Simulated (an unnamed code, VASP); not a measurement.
## Cd4Te3Se in VASP and in the unnamed code

The input INCAR:

```
PREC = Accurate ; ENCUT = 500
EDIFF = 1E-7 ; ISMEAR = 0
SIGMA = 0.1 ; LREAL = F
LASPH = T ; NELM = 120
ALGO = Normal ; ISIF = 3
LWAVE = F ; LCHARG = F
GGA = PE ; IBRION = 2
NSW = 80 ; EDIFFG = -0.025
GGA_COMPAT = F ; NELMIN = 4
```

The input KPOINTS:

```
regular mesh
0
Gamma
  2 2 2
```

File POSCAR:

```
Cd4Te3Se
1.0
    6.5653203366      0.0879585139      0.0966820949
    0.0879585139      6.5500639362     -0.0120290853
    0.0966820949     -0.0120290853      6.5330331243
Cd Te Se
4 3 1
Direct
    0.2475821987      0.7475302501      0.2542470569
    0.2541177998      0.2534264333      0.7406860071
    0.7342976917      0.7374559301      0.7473465389
    0.7427674658      0.2620467325      0.2554199876
    0.5031443317      0.0036216359      0.0023648516
    0.0046768334     -0.0025675425      0.5065790351
    0.0105620578      0.5081090418     -0.0071326163
    0.5028516210      0.4903775187      0.5004891391
```

Input for the unnamed code:

```yaml
crystal:
  lattice:
    - [6.5653203366, 0.0879585139, 0.0966820949]
    - [0.0879585139, 6.5500639362, -0.0120290853]
    - [0.0966820949, -0.0120290853, 6.5330331243]
  atoms:
    - { symbol: Cd, position: [0.2475821987, 0.7475302501, 0.2542470569] }
    - { symbol: Cd, position: [0.2541177998, 0.2534264333, 0.7406860071] }
    - { symbol: Cd, position: [0.7342976917, 0.7374559301, 0.7473465389] }
    - { symbol: Cd, position: [0.7427674658, 0.2620467325, 0.2554199876] }
    - { symbol: Te, position: [0.5031443317, 0.0036216359, 0.0023648516] }
    - { symbol: Te, position: [0.0046768334, -0.0025675425, 0.5065790351] }
    - { symbol: Te, position: [0.0105620578, 0.5081090418, -0.0071326163] }
    - { symbol: Se, position: [0.502851621, 0.4903775187, 0.5004891391] }
basis:
  ecutwfc: 420
kpoints:
  mp_grid: { grid: [2, 2, 2] }
hamiltonian:
  xc: pbe
scf:
  occupations: { method: gaussian, width: 0.1 }
  lower_state_search: "off"
output:
  forces: true
  stress: true
  eigenvalues: true
relax:
  adjacent_minimum: "off"
  f_tol: 0.025
  max_steps: 60
  cell: { stress_tol: 0.25 }
```

Alike in both runs: task relaxation of cell and atoms; functional PBE; k mesh 2 × 2 × 2; occupations gaussian, width 0.1 eV; no spin polarisation.

|  | VASP | unnamed code |
| --- | --- | --- |
| version | VASP 6.6.1 | unnamed code |
| potentials or method | VASP PAW PBE potentials, release 64 (Cd, Te, Se) | scalar-relativistic, plane waves, PAW |
| plane-wave cutoff (eV) | 500 | 420 |
| valence electrons in the cell | 72 | 144 |

VASP gave:

| Item | Value |
| --- | --- |
| gap on the k mesh at the Fermi level, each at its own relaxed structure (eV) | 0.44 |
| relaxed volume (Å³/atom) | 34.80 |
| relaxed length of the cell vector where the two differ most in proportion (Å) | 6.530 |

**Question.** Which values does the unnamed code return?

**Answer.** gap on the k mesh at the Fermi level, each at its own relaxed structure (eV): 0.45; relaxed volume (Å³/atom): 34.62; relaxed length of the cell vector where the two differ most in proportion (Å): 6.516.

VASP's potentials hold 72 valence electrons a cell and the unnamed code's 144, so a difference there can come from the potentials and not from the codes.

The k mesh is coarse, so the values compare programs but aren't converged. Neither program's run includes spin-orbit coupling.

Run times:

|  | VASP | unnamed code |
| --- | --- | --- |
| wall time | not given | 9.3 s |
| run on | 1 core | 4 threads |
| processor | virtual AMD Turin | Intel Xeon Platinum 8488C (Sapphire Rapids) |
| launch command | `mpirun -np 1 vasp_std > vasp.out` | `dft run input.yaml --threads 4 --pin off --max-ram 8192MiB --backend cpu --events-out ev --progress --plain --runs-dir out` |

Each time is that of a single run on a host shared with other jobs, which can slow it. The unnamed code's time covers its whole relaxation, of 4 steps. The unnamed code was a development build.
